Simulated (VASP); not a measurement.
Wanted: the native input for a VASP 6.6.1 run.

* Task: G0W0 quasiparticle levels
* Functional: PBE
* Potentials or basis: VASP PAW PBE potentials, release 64 (Zn_GW, Se_GW)
* Cutoff: 500 eV
* k mesh: 4 × 4 × 4
* Occupations: gaussian, width 0.01 eV
* Spin: no spin polarisation
* Dipole correction: no
* GW scheme: G0W0
* GW iterations: 1
* Cutoff of the response function: 150
* Frequency points: 96
* Empty bands: 189
* Further INCAR settings: ALGO = EVGW0; EDIFF = 1e-08; NBANDS = 198

Crystal: ZnSe.

```
Zn Se
1.0
     0.00000    2.83242    2.83242
     2.83242    0.00000    2.83242
     2.83242    2.83242    0.00000
Zn Se
1 1
Direct
  0.00000 0.00000 0.00000
  0.25000 0.25000 0.25000
```

These files were run (other wordings do the same):

POSCAR

```
ZnSe
1.0
    0.0000000000      2.8324206848      2.8324206848
    2.8324206848      0.0000000000      2.8324206848
    2.8324206848      2.8324206848      0.0000000000
Zn Se
1 1
Direct
    0.0000000000      0.0000000000      0.0000000000
    0.2500000000      0.2500000000      0.2500000000
```

INCAR.step1

```
SYSTEM = ZnSe
PREC = Accurate ; ENCUT = 500
EDIFF = 1E-8 ; ISMEAR = 0
SIGMA = 0.01 ; LREAL = .False.
LASPH = .True. ; NELM = 80
ALGO = Normal ; LWAVE = .True.
LCHARG = .False. ; GGA = PE
```

INCAR.step2

```
SYSTEM = ZnSe
PREC = Accurate ; ENCUT = 500
EDIFF = 1E-8 ; ISMEAR = 0
SIGMA = 0.01 ; LREAL = .False.
LASPH = .True. ; NELM = 1
ALGO = Exact ; LWAVE = .True.
LCHARG = .False. ; GGA = PE
NBANDS = 198 ; LOPTICS = .True.
ISTART = 1
```

INCAR.step3

```
SYSTEM = ZnSe
PREC = Accurate ; ENCUT = 500
EDIFF = 1E-8 ; ISMEAR = 0
SIGMA = 0.01 ; LREAL = .False.
LASPH = .True. ; ALGO = EVGW0
LWAVE = .False. ; LCHARG = .False.
GGA = PE ; NELMGW = 1
NBANDS = 198 ; ENCUTGW = 150.0
NOMEGA = 96 ; PRECFOCK = Fast
ISTART = 1 ; NBANDSGW = 17
OMEGAMAX = 20
```

KPOINTS

```
regular mesh
0
Gamma
  4 4 4
  0 0 0
```

Potentials or basis: VASP PAW PBE potentials, release 64 (Zn_GW, Se_GW).

Launch:

```bash
$ cat potpaw_PBE.64/Zn_GW/POTCAR potpaw_PBE.64/Se_GW/POTCAR > POTCAR
$ cp INCAR.step1 INCAR
$ mpirun -np 1 vasp_std > vasp.out
$ cp INCAR.step2 INCAR
$ mpirun -np 1 vasp_std > vasp.out
$ cp INCAR.step3 INCAR
$ mpirun -np 1 vasp_std > vasp.out
```

Results of the run:

| Property | Result |
| --- | --- |
| Quasiparticle gap | 2.39 eV |
| Least direct quasiparticle gap | 2.39 eV |
| Band gap of the starting levels on the mesh | 1.27 eV |
| Least direct gap of the starting levels on the mesh | 1.27 eV |

Caveat: the k points lie up to 0.48 Å⁻¹ apart; bands, screening cutoff and mesh are small and nothing is extrapolated, so the quasiparticle values aren't converged.

Wall time 2.9 min on 1 thread of Intel(R) Xeon(R) 6975P-C (Granite Rapids), on a shared host, peak memory 0.53 GiB.
